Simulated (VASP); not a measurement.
# AlRu4 (P-3m1) in VASP: single point with PBE

Aim: the single point of AlRu4 with PBE.

All numbers are computed with VASP 6.6.1; they aren't measurements. Logs are shortened: lines on timing, memory, paths and dates and some standing lists are left out, and cuts for length are marked.

### Step 1. The cell of the first run

The structure is trigonal, space group P-3m1 (No. 164). Conventional cell: a = 2.755 Å, b = 2.755 Å, c = 10.555 Å, α = 90.00°, β = 90.00°, γ = 120.00°. Within 3.5 Å of Al (site symmetry -3m) lie 6 Ru at 2.65 Å and 6 Al at 2.76 Å. Within 3.5 Å of Ru (site symmetry 3m) lie 3 Al at 2.65 Å and 9 Ru at 2.65 to 2.76 Å. Within 3.5 Å of Ru (site symmetry 3m) lie 12 Ru at 2.62 to 2.76 Å.

The cell was generated, and may not be a known phase.

### Step 2. Single point, PBE

INCAR

```
ALGO     = Normal         # electronic algorithm
EDIFF    = 1E-6           # SCF threshold, eV
ENCUT    = 500            # plane-wave cutoff, eV
GGA      = PE             # functional
GGA_COMPAT= F            
ISIF     = 2              # what is computed and relaxed
ISMEAR   = 0              # smearing method
LASPH    = T              # aspherical terms in the spheres
LCHARG   = T              # write CHGCAR
LELF     = T              # ELF
LREAL    = F              # projectors in reciprocal space
LVHAR    = T            
LWAVE    = F              # write WAVECAR
NBANDS   = 38             # bands
NELM     = 120            # most SCF steps
PREC     = Accurate       # precision mode
SIGMA    = 0.2            # smearing width, eV
```

KPOINTS

```
k-points
0
Gamma
  7 7 2
```

POSCAR

```
AlRu4
1.0
    2.7551714115      0.0000000028      0.0000000000
   -1.3775857082      2.3860484327      0.0000000000
    0.0000000000      0.0000000000     10.5551067310
Al Ru
1 4
Direct
    0.0000000000      0.0000000000      0.0000000000
    0.3333333333      0.6666666667      0.7995916806
    0.3333333333      0.6666666667      0.4011381102
    0.6666666667      0.3333333333      0.2004083194
    0.6666666667      0.3333333333      0.5988618898
```

Potentials or basis: VASP PAW PBE potentials, release 64 (Al, Ru_pv).

Started as:

```console
cat potpaw_PBE.64/Al/POTCAR potpaw_PBE.64/Ru_pv/POTCAR > POTCAR
mpirun -np 1 vasp_std > vasp.out
```

OUTCAR:

```text
EDIFF = 1E-6
   ENCUT = 500
   GGA = PE
   ISIF = 2
   ISMEAR = 0
   LASPH = T
   LREAL = F
   NELM = 120
   PREC = Accurate

 ion  position               nearest neighbor table
   1  0.000  0.000  0.000-   2 2.65   4 2.65   2 2.65   4 2.65   4 2.65   2 2.65
   2  0.333  0.667  0.800-   1 2.65   1 2.65   1 2.65   5 2.65   5 2.65   5 2.65
   3  0.333  0.667  0.401-   5 2.62   5 2.62   5 2.62   4 2.65   4 2.65   4 2.65
   4  0.667  0.333  0.200-   1 2.65   1 2.65   1 2.65   3 2.65   3 2.65   3 2.65
   5  0.667  0.333  0.599-   3 2.62   3 2.62   3 2.62   2 2.65   2 2.65   2 2.65

  LATTYP: Found a hexagonal cell.
 ALAT       =     2.7551714115
 C/A-ratio  =     3.8310163524

  Lattice vectors:

 A1 = (   2.7551714115,   0.0000000028,   0.0000000000)
 A2 = (  -1.3775857082,   2.3860484327,   0.0000000000)
 A3 = (   0.0000000000,   0.0000000000,  10.5551067310)

Analysis of symmetry for initial positions (statically):
=====================================================================
 Subroutine PRICEL returns:
 Original cell was already a primitive cell.

 Routine SETGRP: Setting up the symmetry group for a
 hexagonal supercell.

 Subroutine GETGRP returns: Found 12 space group operations
 (whereof 12 operations were pure point group operations)
 out of a pool of 24 trial point group operations.

The static configuration has the point symmetry D_3d.

Analysis of symmetry for dynamics (positions and initial velocities):
=====================================================================
 Subroutine PRICEL returns:
 Original cell was already a primitive cell.

 Routine SETGRP: Setting up the symmetry group for a
 hexagonal supercell.

 Subroutine GETGRP returns: Found 12 space group operations
 (whereof 12 operations were pure point group operations)
 out of a pool of 24 trial point group operations.

The dynamic configuration has the point symmetry D_3d.

 Subroutine INISYM returns: Found 12 space group operations
 (whereof 12 operations are pure point group operations),
 and found     1 'primitive' translations

----------------------------------------------------------------------------------------

                                     Primitive cell

  volume of cell :      69.3890

  direct lattice vectors                    reciprocal lattice vectors
     2.755171412  0.000000003  0.000000000     0.362953824  0.209551488  0.000000000
    -1.377585708  2.386048433  0.000000000    -0.000000000  0.419102976  0.000000000
     0.000000000  0.000000000 10.555106731     0.000000000  0.000000000  0.094740871

  length of vectors
     2.755171412  2.755171411 10.555106731     0.419102976  0.419102976  0.094740871

  position of ions in fractional coordinates (direct lattice)
     0.000000000  0.000000000  0.000000000
     0.333333333  0.666666667  0.799591681
     0.333333333  0.666666667  0.401138110
     0.666666667  0.333333333  0.200408319
     0.666666667  0.333333333  0.598861890

  ion indices of the primitive-cell ions
   primitive index   ion index
                 1           1
                 2           2
                 3           3
                 4           4
                 5           5

----------------------------------------------------------------------------------------

 KPOINTS: k-points

Automatic generation of k-mesh.
 Grid dimensions read from file:
 generate k-points for:    7    7    2

 Generating k-lattice:

  Cartesian coordinates                     Fractional coordinates (reciprocal lattice)
     0.051850546  0.029935927  0.000000000     0.142857143  0.000000000  0.000000000
    -0.000000000  0.059871854  0.000000000     0.000000000  0.142857143  0.000000000
     0.000000000  0.000000000  0.047370435     0.000000000  0.000000000  0.500000000

  Length of vectors
     0.059871854  0.059871854  0.047370435

  Shift w.r.t. Gamma in fractional coordinates (k-lattice)
     0.000000000  0.000000000  0.000000000

 Subroutine IBZKPT returns following result:
 ===========================================

 Found     16 irreducible k-points:

 Following reciprocal coordinates:
            Coordinates               Weight
  0.000000  0.000000  0.000000      1.000000
  0.142857  0.000000  0.000000      6.000000
  0.285714  0.000000  0.000000      6.000000
  0.428571  0.000000  0.000000      6.000000
  0.142857  0.142857  0.000000      6.000000
  0.285714  0.142857  0.000000     12.000000
[... 8 lines left out ...]
  0.428571  0.142857  0.500000      6.000000
  0.285714  0.285714  0.500000      6.000000
   k-points           NKPTS =     16   k-points in BZ     NKDIM =     16   number of bands    NBANDS=     38
   number of dos      NEDOS =    301   number of ions     NIONS =      5
   total plane-waves  NPLWV =  32000
   dimension x,y,z NGX =    20 NGY =   20 NGZ =   80
   dimension x,y,z NGXF=    40 NGYF=   40 NGZF=  160
   ions per type =               1   4
   NGX,Y,Z   is equivalent  to a cutoff of  12.07, 12.07, 12.60 a.u.
   NGXF,Y,Z  is equivalent  to a cutoff of  24.14, 24.14, 25.20 a.u.
 SYSTEM =  unknown system
   PREC   = accura    normal or accurate (medium, high low for compatibility)
   ISTART =      0    job   : 0-new  1-cont  2-samecut
   ICHARG =      2    charge: 1-file 2-atom 10-const
   ISPIN  =      1    spin polarized calculation?
   LNONCOLLINEAR =      F non collinear calculations
   LSORBIT =      F    spin-orbit coupling
   LASPH  =      T    aspherical Exc in radial PAW
   ENCUT  =  500.0 eV  36.75 Ry    6.06 a.u.   5.02  5.02 19.24*2*pi/ulx,y,z
   NELM   =    120;   NELMIN=  2; NELMDL= -5     # of ELM steps
   EDIFF  = 0.1E-05   stopping-criterion for ELM
   LREAL  =      F    real-space projection
   EDIFFG = 0.1E-04   stopping-criterion for IOM
   NSW    =      0    number of steps for IOM
   IBRION =     -1    ionic relax: 0-MD 1-quasi-New 2-CG
   NFREE  =      0    steps in history (QN), initial steepest desc. (CG)
   ISIF   =      2    stress and relaxation
   ISYM   =      2    0-nonsym 1-usesym 2-fastsym
   POTIM  = 0.5000    time-step for ionic-motion
   TEBEG  =    0.0;   TEEND  =   0.0 temperature during run
   PSTRESS=    0.0 pullay stress
   NELECT =      59.0000    total number of electrons
   NUPDOWN=      -1.0000    fix difference up-down
   EMIN   =  10.00;   EMAX   =-10.00  energy-range for DOS
   EFERMI =   0.00;   METHOD = LEGACY
   ISMEAR =     0;   SIGMA  =   0.20  broadening in eV -4-tet -1-fermi 0-gaus
   EFERMI_NEDOS =   21; number of points for ismear=-14 and -15
   IALGO  =     38    algorithm
   IMIX   =      4    mixing-type and parameters
     AMIX     =   0.40;   BMIX     =  1.00
     AMIX_MAG =   1.60;   BMIX_MAG =  1.00
  volume/ion in A,a.u.               =      13.88        93.65
  Fermi-wavevector in a.u.,A,eV,Ry     =   1.550941  2.930854 32.727707  2.405419
  Thomas-Fermi vector in A             =   2.655532
   LORBIT       =      0    0 simple, 1 ext, 2 COOP (PROOUT), +10 PAW based schemes
   GGA     = PE    functional components
   LHFCALC =     F    Hartree Fock is set to
   AEXX    =    0.0000 exact exchange contribution
   IVDW    =     0    specifies the selected vdW correction
   LEPSILON=     F    determine dielectric tensor
   LRPA    =     F    only Hartree local field effects (RPA)
 non-spin polarized calculation
 Gauss-broadening in eV      SIGMA  =   0.20
  energy-cutoff  :      500.00
  volume of cell :       69.39
 maximum number of plane-waves:      1788
 NGX is ok and might be reduce to    20

 number of electron      58.9999993 magnetization

 Free energy of the ion-electron system (eV)
  ---------------------------------------------------
  ext. energy  EPLUGINS =         0.00000000
  ---------------------------------------------------
  free energy    TOTEN  =       -41.39752436 eV

  energy without entropy =      -41.31099753  energy(sigma->0) =      -41.35426094

 E-fermi :  11.7913     XC(G=0): -13.3419

 val. band max:       11.7873377715   @ k =   0.1429   0.1429   0.5000
 cond. band min:      11.7972217045   @ k =   0.2857   0.0000   0.0000
 fundamental gap:      0.0098839330
 Fermi energy:        11.7913131385

 k-point     1 :       0.0000    0.0000    0.0000
  band No.  band energies     occupation
      1     -31.7269      2.00000
      2     -31.2525      2.00000
      3     -30.9516      2.00000
      4     -30.9516      2.00000
      5     -30.8508      2.00000
      6     -30.8508      2.00000
[... 30 lines left out ...]
     37      12.8593      0.00000
     38      18.2141      0.00000

 k-point     2 :       0.1429    0.0000    0.0000
  band No.  band energies     occupation
      1     -31.6830      2.00000
      2     -31.2843      2.00000
      3     -31.0312      2.00000
      4     -31.0015      2.00000
      5     -30.9887      2.00000
      6     -30.8742      2.00000
[... 30 lines left out ...]
     37      14.5122      0.00000
     38      19.2077      0.00000

 k-point     3 :       0.2857    0.0000    0.0000
  band No.  band energies     occupation
      1     -31.5999      2.00000
      2     -31.4548      2.00000
      3     -31.2564      2.00000
      4     -31.1365      2.00000
      5     -31.0686      2.00000
      6     -30.9445      2.00000
[... 30 lines left out ...]
     37      16.1967      0.00000
     38      17.4645      0.00000

 k-point     4 :       0.4286    0.0000    0.0000
  band No.  band energies     occupation
      1     -31.6433      2.00000
      2     -31.6208      2.00000
      3     -31.3398      2.00000
      4     -31.2904      2.00000
      5     -31.1301      2.00000
      6     -31.0965      2.00000
[... 30 lines left out ...]
     37      17.0115      0.00000
     38      17.1230      0.00000
[... 375 lines left out ...]
      4     -31.2067      2.00000
      5     -31.1480      2.00000
      6     -31.0573      2.00000
[... 30 lines left out ...]
     37      15.8126      0.00000
     38      18.3840      0.00000

 k-point    15 :       0.4286    0.1429    0.5000
  band No.  band energies     occupation
      1     -31.6313      2.00000
      2     -31.6038      2.00000
      3     -31.3318      2.00000
      4     -31.3020      2.00000
      5     -31.1897      2.00000
      6     -31.1218      2.00000
[... 30 lines left out ...]
     37      16.6568      0.00000
     38      17.8358      0.00000

 k-point    16 :       0.2857    0.2857    0.5000
  band No.  band energies     occupation
      1     -31.5594      2.00000
      2     -31.5364      2.00000
      3     -31.4112      2.00000
      4     -31.2197      2.00000
      5     -31.2162      2.00000
      6     -31.2046      2.00000
[... 30 lines left out ...]
     37      17.7823      0.00000
     38      18.3418      0.00000

------------------------ aborting loop because EDIFF is reached ----------------------------------------

  FORCE on cell =-STRESS in cart. coord.  units (eV):
  Direction    XX          YY          ZZ          XY          YZ          ZX
  --------------------------------------------------------------------------------------
  -------------------------------------------------------------------------------------
  Total       -0.0188355     -0.0188355      0.1110558      0.0000000      0.0000000     -0.0000000
  in kB       -0.4349072     -0.4349072      2.5642558      0.0000000      0.0000000     -0.0000000
  external PRESSURE =       0.5648138 kB  Pullay stress =       0.0000000 kB

 VOLUME and BASIS-vectors are now :
 -----------------------------------------------------------------------------
  energy-cutoff  :      500.00
  volume of cell :       69.39
      direct lattice vectors                 reciprocal lattice vectors
     2.755171412  0.000000003  0.000000000     0.362953824  0.209551488  0.000000000
    -1.377585708  2.386048433  0.000000000    -0.000000000  0.419102976  0.000000000
     0.000000000  0.000000000 10.555106731     0.000000000  0.000000000  0.094740871

 POSITION                                       TOTAL-FORCE (eV/Angst)
 -----------------------------------------------------------------------------------
      0.00000      0.00000      0.00000        -0.000000      0.000000     -0.000000
     -0.00000      1.59070      8.43978        -0.000000     -0.000000     -0.003775
     -0.00000      1.59070      4.23406         0.000000      0.000000     -0.012345
      1.37759      0.79535      2.11533         0.000000      0.000000      0.003775
      1.37759      0.79535      6.32105        -0.000000      0.000000      0.012345
 -----------------------------------------------------------------------------------
    total drift:                                0.000000      0.000000      0.000000

  FREE ENERGIE OF THE ION-ELECTRON SYSTEM (eV)
  ---------------------------------------------------
  free  energy   TOTEN  =       -41.3975243600 eV

  energy  without entropy=      -41.3109975276  energy(sigma->0) =      -41.35426094
```

Wall time 28 s (1 thread of Intel Xeon 8481C, shared host); peak memory 0.19 GiB.

What came out:

```yaml
Free_energy: -41.3975 eV
Pressure: 0.1 GPa
Largest_force: 0.012 eV/Å
Band_gap_on_the_k_mesh: zero (an odd number of electrons rules out a gap without spin polarisation)
```

Forces in eV/Å, atoms in the order of the input:
```
Al   0.000  0.000  0.000
Ru   0.000  0.000 -0.004
Ru   0.000  0.000 -0.012
Ru   0.000  0.000  0.004
Ru   0.000  0.000  0.012
```

Stress tensor (GPa, compression positive):
```
-0.04  0.00  0.00
 0.00 -0.04  0.00
 0.00  0.00  0.26
```

Caveat: the k points lie up to 0.38 Å⁻¹ apart, too coarse for converged energies and pressures of a metal.
